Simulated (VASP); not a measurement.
# ZrNb2N4 (P2/m) in VASP: single point with PBE

Aim: the single point of ZrNb2N4 with PBE.

All numbers are computed with VASP 6.6.1; they aren't measurements. Logs are shortened: lines on timing, memory, paths and dates and some standing lists are left out, and cuts for length are marked.

## Step 1: The cell of the first run

The structure is monoclinic, space group P2/m (No. 10). Conventional cell: a = 5.266 Å, b = 3.148 Å, c = 5.488 Å, α = 90.00°, β = 107.97°, γ = 90.00°. Zr (site symmetry 2/m) has 6 N at 2.24 to 2.25 Å within 3.0 Å. Within 2.8 Å of Nb (site symmetry 2/m) lie 6 N at 2.13 to 2.21 Å. Nb (site symmetry 2/m) has 6 N at 2.12 to 2.16 Å within 2.8 Å. N (site symmetry m) has 3 Nb at 2.12 to 2.13 Å and 1 Zr at 2.24 Å and 1 N at 2.83 Å within 2.9 Å. N (site symmetry m) has 3 Nb at 2.16 to 2.21 Å and 2 Zr at 2.25 Å within 2.9 Å.

The cell was generated, and may not be a known phase.

## Step 2: Single point, PBE

File INCAR:

```
  PREC = Accurate
  ENCUT = 600
  EDIFF = 1E-6
  ISMEAR = 0
  SIGMA = 0.15
  LREAL = False
  LASPH = True
  NELM = 120
  ALGO = Normal
  ISIF = 2
  LWAVE = False
  LCHARG = False
  GGA = PE
  NBANDS = 38
  GGA_COMPAT = False
```

File KPOINTS:

```
regular mesh
0
Gamma
  3 4 2
```

File POSCAR:

```
ZrNb2N4
1.0
    5.2655140882      0.0000000000      0.0031761773
    0.0000000000      3.1481237075      0.0000000000
   -1.6965932603      0.0000000000      5.2190160141
Zr Nb N
1 2 4
Direct
    0.0000000000      0.0000000000      0.0000000000
    0.5000000000      0.0000000000      0.5000000000
    0.0000000000      0.5000000000      0.5000000000
    0.2291021216      0.0000000000      0.7180707777
    0.7472448362      0.5000000000      0.7434323653
    0.7708978784      0.0000000000      0.2819292223
    0.2527551638      0.5000000000      0.2565676347
```

Potentials or basis: VASP PAW PBE potentials, release 64 (Zr_sv, Nb_sv, N).

Started as:

```
> cat potpaw_PBE.64/Zr_sv/POTCAR potpaw_PBE.64/Nb_sv/POTCAR potpaw_PBE.64/N/POTCAR > POTCAR
> mpirun -np 1 vasp_std > vasp.out
```

OUTCAR:

```text
PREC = Accurate
   ENCUT = 600
   EDIFF = 1E-6
   ISMEAR = 0
   LREAL = False
   LASPH = True
   NELM = 120
   ISIF = 2
   GGA = PE

 ion  position               nearest neighbor table
   1  0.000  0.000  0.000-   4 2.24   6 2.24   5 2.25   7 2.25   5 2.25   7 2.25   2 3.16   2 3.16
                             3 3.16   3 3.16   3 3.16   3 3.16
   2  0.500  0.000  0.500-   4 2.13   6 2.13   5 2.21   7 2.21   5 2.21   7 2.21   1 3.16   1 3.16

   3  0.000  0.500  0.500-   4 2.12   6 2.12   4 2.12   6 2.12   5 2.16   7 2.16   1 3.16   1 3.16
                             1 3.16   1 3.16
   4  0.229  0.000  0.718-   3 2.12   3 2.12   2 2.13   1 2.24
   5  0.747  0.500  0.743-   3 2.16   2 2.21   2 2.21   1 2.25   1 2.25
   6  0.771  0.000  0.282-   3 2.12   3 2.12   2 2.13   1 2.24
   7  0.253  0.500  0.257-   3 2.16   2 2.21   2 2.21   1 2.25   1 2.25

  LATTYP: Found a simple monoclinic cell.
 ALAT       =     5.2655150461
 B/A-ratio  =     0.5978757405
 C/A-ratio  =     1.0422257553
 COS(beta)  =    -0.3085804382

  Lattice vectors:

 A1 = (   5.2655140882,   0.0000000000,   0.0031761773)
 A2 = (   0.0000000000,   3.1481237075,   0.0000000000)
 A3 = (  -1.6965932603,   0.0000000000,   5.2190160141)

Analysis of symmetry for initial positions (statically):
=====================================================================
 Subroutine PRICEL returns:
 Original cell was already a primitive cell.

 Routine SETGRP: Setting up the symmetry group for a
 simple monoclinic supercell.

 Subroutine GETGRP returns: Found  4 space group operations
 (whereof  4 operations were pure point group operations)
 out of a pool of  4 trial point group operations.

The static configuration has the point symmetry C_2h.

Analysis of symmetry for dynamics (positions and initial velocities):
=====================================================================
 Subroutine PRICEL returns:
 Original cell was already a primitive cell.

 Routine SETGRP: Setting up the symmetry group for a
 simple monoclinic supercell.

 Subroutine GETGRP returns: Found  4 space group operations
 (whereof  4 operations were pure point group operations)
 out of a pool of  4 trial point group operations.

The dynamic configuration has the point symmetry C_2h.

 Subroutine INISYM returns: Found  4 space group operations
 (whereof  4 operations are pure point group operations),
 and found     1 'primitive' translations

----------------------------------------------------------------------------------------

                                     Primitive cell

  volume of cell :      86.5299

  direct lattice vectors                    reciprocal lattice vectors
     5.265514088  0.000000000  0.003176177     0.189877747  0.000000000  0.061725295
     0.000000000  3.148123707  0.000000000     0.000000000  0.317649525  0.000000000
    -1.696593260  0.000000000  5.219016014    -0.000115555  0.000000000  0.191569435

  length of vectors
     5.265515046  3.148123707  5.487855396     0.199658635  0.317649525  0.191569470

  position of ions in fractional coordinates (direct lattice)
     0.000000000  0.000000000  0.000000000
     0.500000000  0.000000000  0.500000000
     0.000000000  0.500000000  0.500000000
     0.229102122  0.000000000  0.718070778
     0.747244836  0.500000000  0.743432365
     0.770897878  0.000000000  0.281929222
     0.252755164  0.500000000  0.256567635

  ion indices of the primitive-cell ions
   primitive index   ion index
                 1           1
                 2           2
                 3           3
                 4           4
                 5           5
                 6           6
                 7           7

----------------------------------------------------------------------------------------

 KPOINTS: regular mesh

Automatic generation of k-mesh.
 Grid dimensions read from file:
 generate k-points for:    3    4    2

 Generating k-lattice:

  Cartesian coordinates                     Fractional coordinates (reciprocal lattice)
     0.063292582  0.000000000  0.020575098     0.333333333  0.000000000  0.000000000
     0.000000000  0.079412381  0.000000000     0.000000000  0.250000000  0.000000000
    -0.000057778  0.000000000  0.095784718    -0.000000000  0.000000000  0.500000000

  Length of vectors
     0.066552878  0.079412381  0.095784735

  Shift w.r.t. Gamma in fractional coordinates (k-lattice)
     0.000000000  0.000000000  0.000000000

 Subroutine IBZKPT returns following result:
 ===========================================

 Found     12 irreducible k-points:

 Following reciprocal coordinates:
            Coordinates               Weight
  0.000000  0.000000  0.000000      1.000000
  0.333333  0.000000 -0.000000      2.000000
  0.000000  0.250000  0.000000      2.000000
  0.333333  0.250000 -0.000000      4.000000
  0.000000  0.500000  0.000000      1.000000
  0.333333  0.500000 -0.000000      2.000000
 -0.000000  0.000000  0.500000      1.000000
  0.333333  0.000000  0.500000      2.000000
 -0.000000  0.250000  0.500000      2.000000
  0.333333  0.250000  0.500000      4.000000
 -0.000000  0.500000  0.500000      1.000000
  0.333333  0.500000  0.500000      2.000000
   k-points           NKPTS =     12   k-points in BZ     NKDIM =     12   number of bands    NBANDS=     38
   number of dos      NEDOS =    301   number of ions     NIONS =      7
   total plane-waves  NPLWV =  56448
   dimension x,y,z NGX =    42 NGY =   28 NGZ =   48
   dimension x,y,z NGXF=    84 NGYF=   56 NGZF=   96
   ions per type =               1   2   4
   NGX,Y,Z   is equivalent  to a cutoff of  13.26, 14.79, 14.54 a.u.
   NGXF,Y,Z  is equivalent  to a cutoff of  26.52, 29.57, 29.08 a.u.
 SYSTEM =  unknown system
   PREC   = accura    normal or accurate (medium, high low for compatibility)
   ISTART =      0    job   : 0-new  1-cont  2-samecut
   ICHARG =      2    charge: 1-file 2-atom 10-const
   ISPIN  =      1    spin polarized calculation?
   LNONCOLLINEAR =      F non collinear calculations
   LSORBIT =      F    spin-orbit coupling
   LASPH  =      T    aspherical Exc in radial PAW
   ENCUT  =  600.0 eV  44.10 Ry    6.64 a.u.  10.52  6.29 10.96*2*pi/ulx,y,z
   NELM   =    120;   NELMIN=  2; NELMDL= -5     # of ELM steps
   EDIFF  = 0.1E-05   stopping-criterion for ELM
   LREAL  =      F    real-space projection
[... 7 lines left out ...]
   TEBEG  =    0.0;   TEEND  =   0.0 temperature during run
   PSTRESS=    0.0 pullay stress
   NELECT =      58.0000    total number of electrons
   NUPDOWN=      -1.0000    fix difference up-down
   EMIN   =  10.00;   EMAX   =-10.00  energy-range for DOS
   EFERMI =   0.00;   METHOD = LEGACY
   ISMEAR =     0;   SIGMA  =   0.15  broadening in eV -4-tet -1-fermi 0-gaus
   EFERMI_NEDOS =   21; number of points for ismear=-14 and -15
   IALGO  =     38    algorithm
   IMIX   =      4    mixing-type and parameters
     AMIX     =   0.40;   BMIX     =  1.00
     AMIX_MAG =   1.60;   BMIX_MAG =  1.00
  volume/ion in A,a.u.               =      12.36        83.42
  Fermi-wavevector in a.u.,A,eV,Ry     =   1.432722  2.707453 27.928590  2.052693
  Thomas-Fermi vector in A             =   2.552319
   LORBIT       =      0    0 simple, 1 ext, 2 COOP (PROOUT), +10 PAW based schemes
   GGA     = PE    functional components
   LHFCALC =     F    Hartree Fock is set to
   AEXX    =    0.0000 exact exchange contribution
   IVDW    =     0    specifies the selected vdW correction
   LEPSILON=     F    determine dielectric tensor
   LRPA    =     F    only Hartree local field effects (RPA)
 non-spin polarized calculation
 Gauss-broadening in eV      SIGMA  =   0.15
  energy-cutoff  :      600.00
  volume of cell :       86.53
 maximum number of plane-waves:      2899
 NGX is ok and might be reduce to    42
   NGX = 21   NGY = 13   NGZ = 21

 number of electron      58.0000000 magnetization

 Free energy of the ion-electron system (eV)
  ---------------------------------------------------
  ext. energy  EPLUGINS =         0.00000000
  ---------------------------------------------------
  free energy    TOTEN  =       -70.30358988 eV

  energy without entropy =      -70.27143026  energy(sigma->0) =      -70.28751007

 E-fermi :   9.3727     XC(G=0): -11.7802

 val. band max:        9.3174736655   @ k =   0.3333   0.2500  -0.0000
 cond. band min:       9.4128500431   @ k =   0.3333   0.2500   0.5000
 fundamental gap:      0.0953763776
 Fermi energy:         9.3726533169

 k-point     1 :       0.0000    0.0000    0.0000
  band No.  band energies     occupation
      1     -46.7231      2.00000
      2     -46.5866      2.00000
      3     -40.0110      2.00000
      4     -23.3171      2.00000
      5     -22.8493      2.00000
      6     -22.6633      2.00000
[... 30 lines left out ...]
     37      12.9427      0.00000
     38      13.0613      0.00000

 k-point     2 :       0.3333    0.0000   -0.0000
  band No.  band energies     occupation
      1     -46.7063      2.00000
      2     -46.6039      2.00000
      3     -40.0112      2.00000
      4     -23.1213      2.00000
      5     -22.7968      2.00000
      6     -22.7107      2.00000
[... 30 lines left out ...]
     37      13.0005      0.00000
     38      13.0382      0.00000

 k-point     3 :       0.0000    0.2500    0.0000
  band No.  band energies     occupation
      1     -46.6940      2.00000
      2     -46.5771      2.00000
      3     -39.9795      2.00000
      4     -23.1708      2.00000
      5     -22.8964      2.00000
      6     -22.7713      2.00000
[... 30 lines left out ...]
     37      12.8574      0.00000
     38      13.6764      0.00000

 k-point     4 :       0.3333    0.2500   -0.0000
  band No.  band energies     occupation
      1     -46.6845      2.00000
      2     -46.5868      2.00000
      3     -39.9796      2.00000
      4     -23.1482      2.00000
      5     -22.9155      2.00000
      6     -22.7698      2.00000
[... 30 lines left out ...]
     37      12.4296      0.00000
     38      13.1025      0.00000

 k-point     5 :       0.0000    0.5000    0.0000
  band No.  band energies     occupation
      1     -46.6626      2.00000
      2     -46.5697      2.00000
      3     -39.9477      2.00000
      4     -23.1192      2.00000
      5     -23.0006      2.00000
      6     -22.9157      2.00000
[... 30 lines left out ...]
     37      13.7937      0.00000
     38      13.9513      0.00000

 k-point     6 :       0.3333    0.5000   -0.0000
  band No.  band energies     occupation
      1     -46.6625      2.00000
      2     -46.5697      2.00000
      3     -39.9478      2.00000
      4     -23.2923      2.00000
      5     -23.1513      2.00000
      6     -22.7507      2.00000
[... 30 lines left out ...]
     37      13.7774      0.00000
     38      14.4485      0.00000

 k-point     7 :      -0.0000    0.0000    0.5000
  band No.  band energies     occupation
      1     -46.7230      2.00000
      2     -46.5866      2.00000
      3     -40.0120      2.00000
      4     -23.3085      2.00000
      5     -22.8242      2.00000
      6     -22.6622      2.00000
[... 30 lines left out ...]
     37      12.5408      0.00000
     38      13.9702      0.00000

 k-point     8 :       0.3333    0.0000    0.5000
  band No.  band energies     occupation
      1     -46.7063      2.00000
      2     -46.6037      2.00000
      3     -40.0119      2.00000
      4     -23.1202      2.00000
      5     -22.7808      2.00000
      6     -22.7059      2.00000
[... 30 lines left out ...]
     37      12.4011      0.00000
     38      12.8220      0.00000

 k-point     9 :      -0.0000    0.2500    0.5000
  band No.  band energies     occupation
      1     -46.6939      2.00000
      2     -46.5771      2.00000
      3     -39.9801      2.00000
      4     -23.1642      2.00000
      5     -22.9004      2.00000
      6     -22.7589      2.00000
[... 30 lines left out ...]
     37      12.7582      0.00000
     38      12.9023      0.00000

 k-point    10 :       0.3333    0.2500    0.5000
  band No.  band energies     occupation
      1     -46.6845      2.00000
      2     -46.5867      2.00000
      3     -39.9799      2.00000
      4     -23.1526      2.00000
      5     -22.9180      2.00000
      6     -22.7687      2.00000
[... 30 lines left out ...]
     37      12.8947      0.00000
     38      13.7649      0.00000

 k-point    11 :      -0.0000    0.5000    0.5000
  band No.  band energies     occupation
      1     -46.6625      2.00000
      2     -46.5697      2.00000
      3     -39.9478      2.00000
      4     -23.1310      2.00000
      5     -22.9999      2.00000
      6     -22.9103      2.00000
[... 30 lines left out ...]
     37      13.7219      0.00000
     38      14.6093      0.00000

 k-point    12 :       0.3333    0.5000    0.5000
  band No.  band energies     occupation
      1     -46.6625      2.00000
      2     -46.5697      2.00000
      3     -39.9476      2.00000
      4     -23.3046      2.00000
      5     -23.1531      2.00000
      6     -22.7520      2.00000
[... 30 lines left out ...]
     37      13.7272      0.00000
     38      13.9640      0.00000

------------------------ aborting loop because EDIFF is reached ----------------------------------------

  FORCE on cell =-STRESS in cart. coord.  units (eV):
  Direction    XX          YY          ZZ          XY          YZ          ZX
  --------------------------------------------------------------------------------------
  -------------------------------------------------------------------------------------
  Total       -0.5320007     -0.3768729     -0.2300885      0.0000000      0.0000000     -0.0113277
  in kB       -9.8504582     -6.9781308     -4.2602893      0.0000000      0.0000000     -0.2097429
  external PRESSURE =      -7.0296261 kB  Pullay stress =       0.0000000 kB

 VOLUME and BASIS-vectors are now :
 -----------------------------------------------------------------------------
  energy-cutoff  :      600.00
  volume of cell :       86.53
      direct lattice vectors                 reciprocal lattice vectors
     5.265514088  0.000000000  0.003176177     0.189877747  0.000000000  0.061725295
     0.000000000  3.148123707  0.000000000     0.000000000  0.317649525  0.000000000
    -1.696593260  0.000000000  5.219016014    -0.000115555  0.000000000  0.191569435

 POSITION                                       TOTAL-FORCE (eV/Angst)
 -----------------------------------------------------------------------------------
      0.00000      0.00000      0.00000         0.000000      0.000000      0.000000
      1.78446      0.00000      2.61110         0.000000      0.000000      0.000000
     -0.84830      1.57406      2.60951         0.000000      0.000000      0.000000
     -0.01193      0.00000      3.74835         0.000222     -0.000000     -0.031502
      2.67333      1.57406      3.88236        -0.018188     -0.000000     -0.020120
      3.58085      0.00000      1.47384        -0.000222      0.000000      0.031502
      0.89559      1.57406      1.33983         0.018188      0.000000      0.020120
 -----------------------------------------------------------------------------------
    total drift:                                0.000000      0.000000     -0.000000

  FREE ENERGIE OF THE ION-ELECTRON SYSTEM (eV)
  ---------------------------------------------------
  free  energy   TOTEN  =       -70.3035898775 eV

  energy  without entropy=      -70.2714302556  energy(sigma->0) =      -70.28751007
```

It took 58 s on 1 thread of Intel Xeon 8481C, shared host; peak memory 0.24 GiB.

What came out:

```yaml
Free_energy: -70.3036 eV
Pressure: -0.7 GPa
Largest_force: 0.032 eV/Å
Band_gap_on_the_k_mesh: zero (bands 29 and 30 overlap by 1.69 eV)
```

Forces in eV/Å, atoms in the order of the input:
```
Zr   0.000  0.000  0.000
Nb   0.000  0.000  0.000
Nb   0.000  0.000  0.000
N    0.000  0.000 -0.032
N   -0.018  0.000 -0.020
N    0.000  0.000  0.032
N    0.018  0.000  0.020
```

Stress tensor (GPa, compression positive):
```
-0.99  0.00 -0.02
 0.00 -0.70  0.00
-0.02  0.00 -0.43
```

Caveat: the k points lie up to 0.60 Å⁻¹ apart, too coarse for converged energies and pressures of a metal.

The gap in the log of VASP goes by the Fermi energy; the results here count the filled bands.